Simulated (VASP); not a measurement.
Set up this calculation in VASP 6.6.1, as the native input.

| Quantity | Value |
| --- | --- |
| Task | single point |
| Functional | PBE |
| Potentials or basis | VASP PAW PBE potentials, release 64 (Ge_d, Sb) |
| Cutoff | 520 eV |
| k mesh | 8 × 8 × 8 |
| Occupations | gaussian, width 0.1 eV |
| Spin | no spin polarisation |
| Dipole correction | no |
| Further INCAR settings | ALGO = Normal; EDIFF = 1e-06; NBANDS = 24 |

The structure of Ge2Sb lies in POSCAR:

```
Ge2Sb
1.0
   -1.7468249553      1.7468249553      5.6836822333
    1.7468249553     -1.7468249553      5.6836822333
    1.7468249553      1.7468249553     -5.6836822333
Ge Sb
2 1
Direct
    0.3400000000      0.3400000000      0.0000000000
    0.6600000000      0.6600000000      0.0000000000
    0.0000000000      0.0000000000      0.0000000000
```

These files were run (other wordings do the same):

INCAR

```
SYSTEM = Ge2Sb
PREC = Accurate ; ENCUT = 520
EDIFF = 1E-6 ; ISMEAR = 0
SIGMA = 0.1 ; LREAL = .False.
LASPH = .True. ; NELM = 80
ALGO = Normal ; ISIF = 2
LWAVE = .False. ; LCHARG = .False.
GGA = PE ; NBANDS = 24
```

KPOINTS

```
regular mesh
0
Gamma
  8 8 8
  0 0 0
```

Potentials or basis: VASP PAW PBE potentials, release 64 (Ge_d, Sb).

Command:

```sh
$ cat potpaw_PBE.64/Ge_d/POTCAR potpaw_PBE.64/Sb/POTCAR > POTCAR
$ mpirun -np 1 vasp_std > vasp.out
```

It gave:

```yaml
Pressure: -1.4 GPa
Largest_force: 0.231 eV/Å
Band_gap_on_the_k_mesh: zero (an odd number of electrons rules out a gap without spin polarisation)
```

Caveat: spin-orbit coupling is left out, which moves the levels of the heavy elements; an odd number of electrons without spin polarisation forces a metal; a magnetic or distorted state may lie lower.

Wall time 4.3 min on 1 thread of Oxide Virtual Turin-like Processor (shared host), peak memory 0.32 GiB.
